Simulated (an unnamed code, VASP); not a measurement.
# LiF: VASP beside the unnamed code

Contents of INCAR:

```
PREC = Accurate ; ENCUT = 520
EDIFF = 1E-6 ; ISMEAR = 0
SIGMA = 0.02 ; LREAL = False
LASPH = True ; NELM = 100
ALGO = Normal ; ISIF = 2
LWAVE = False ; LCHARG = True
GGA = PS ; IVDW = 12
LELF = True ; LVHAR = True
NBANDS = 12
```

File KPOINTS:

```
regular mesh
0
Gamma
  10 10 10
```

File POSCAR:

```
LiF
1.0
    2.4550000000      0.0000000000      0.0000000000
    0.0000000000      2.4550000000      0.0000000000
    0.0000000000      0.0000000000      2.4550000000
Li F
1 1
Direct
    0.0000000000      0.0000000000      0.0000000000
    0.5000000000      0.5000000000      0.5000000000
```

Input for the unnamed code:

```yaml
crystal:
  lattice:
    - [2.455, 0.0, 0.0]
    - [0.0, 2.455, 0.0]
    - [0.0, 0.0, 2.455]
  atoms:
    - { symbol: Li, position: [0.0, 0.0, 0.0] }
    - { symbol: F, position: [0.5, 0.5, 0.5] }
kpoints:
  mp_grid: { grid: [10, 10, 10] }
hamiltonian:
  xc: pbesol
  dispersion: d3bj
scf:
  occupations: { method: gaussian, width: 0.02 }
  mixing: { algorithm: broyden, beta: 0.2, ndim: 16 }
output:
  forces: true
  eigenvalues: true
  stress: true
```

Alike in both runs: task single point; functional PBEsol; dispersion D3(BJ); k mesh 10 × 10 × 10; occupations gaussian, width 0.02 eV; no spin polarisation.

|  | VASP | unnamed code |
| --- | --- | --- |
| version | VASP 6.6.1 | unnamed code |
| potentials or method | VASP PAW PBE potentials, release 64 (Li_sv, F) | scalar-relativistic, plane waves, PAW |
| plane-wave cutoff (eV) | 520 | 420 |
| valence electrons in the cell | 10 | 10 |

|  | VASP | unnamed code | unnamed code less VASP |
| --- | --- | --- | --- |
| gap on the k mesh at the Fermi level (eV) | 8.48 | 8.47 | -0.013 |

VASP's potentials were made for PBE, not for PBEsol.

Noted on VASP's run: the cutoff is under 1.25 times that of the potentials, so the pressure is a little rough.

Run times:

- unnamed code: 4.8 s of wall time on 1 thread of an Intel Xeon at 2.5 GHz (Skylake/Cascade Lake), started by `dft run input.yaml --threads 1 --pin off --max-ram 2560MiB --backend cpu --events-out ev --progress --plain --runs-dir out`.

Each run was timed once on a host shared with other jobs, which can slow it. A time includes anything else that the run computed. The unnamed code was a development build.
